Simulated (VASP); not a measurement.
**SiC: single point with PBEsol**

Crystal: SiC.

```
Si C
1.0
     3.07536    0.00000    0.00000
    -1.53768    2.66334    0.00000
     0.00000    0.00000    5.04811
Si C
2 2
Direct
  0.33333 0.66667 0.99959
  0.66667 0.33333 0.49959
  0.33333 0.66667 0.37541
  0.66667 0.33333 0.87541
```

* Program: VASP 6.6.1
* Task: single point
* Functional: PBEsol
* Potentials or basis: VASP PAW PBE potentials, release 64 (Si, C)
* Cutoff: 600 eV
* k mesh: 6 × 6 × 2
* Occupations: gaussian, width 0.01 eV
* Spin: no spin polarisation
* Dipole correction: no
* Further INCAR settings: ALGO = Normal; EDIFF = 1e-06; NBANDS = 16

| Quantity | Value |
| --- | --- |
| Pressure | 0.4 GPa |
| Largest force | 0.034 eV/Å |
| Band gap on the k mesh | 2.11 eV, indirect (least direct gap 3.85 eV) |

Forces on the atoms (eV/Å):
```
Si   0.000  0.000 -0.034
Si   0.000  0.000 -0.034
C    0.000  0.000  0.034
C    0.000  0.000  0.034
```

Stress tensor (GPa, compression positive):
```
0.16 0.00 0.00
0.00 0.16 0.00
0.00 0.00 0.88
```

Levels at points of the mesh, in eV from the valence-band top:
| k point | band 6 | band 7 | band 8 | band 9 | band 10 | band 11 |
| --- | --- | --- | --- | --- | --- | --- |
| (0.00, 0.00, 0.00) | -0.12 | 0.00 | 0.00 | 4.74 | 6.15 | 6.59 |
| (0.50, 0.00, 0.00) | -3.35 | -3.35 | -1.20 | 2.65 | 4.12 | 6.80 |
| (0.00, 0.00, 0.50) | -0.71 | -0.71 | -0.71 | 5.83 | 5.83 | 7.27 |
| (0.50, 0.00, 0.50) | -2.46 | -2.35 | -2.35 | 3.17 | 3.17 | 5.15 |

Run time: 8.8 s on 1 thread of Intel(R) Xeon(R) Platinum 8559C (Emerald Rapids) (shared host), peak memory 0.16 GiB.

Caveat: the k points lie up to 0.62 Å⁻¹ apart; the PAW data sets were made with another functional, which shifts forces and pressure a little. Expect the measured gap to be larger: semilocal functionals such as PBEsol lack the derivative discontinuity.
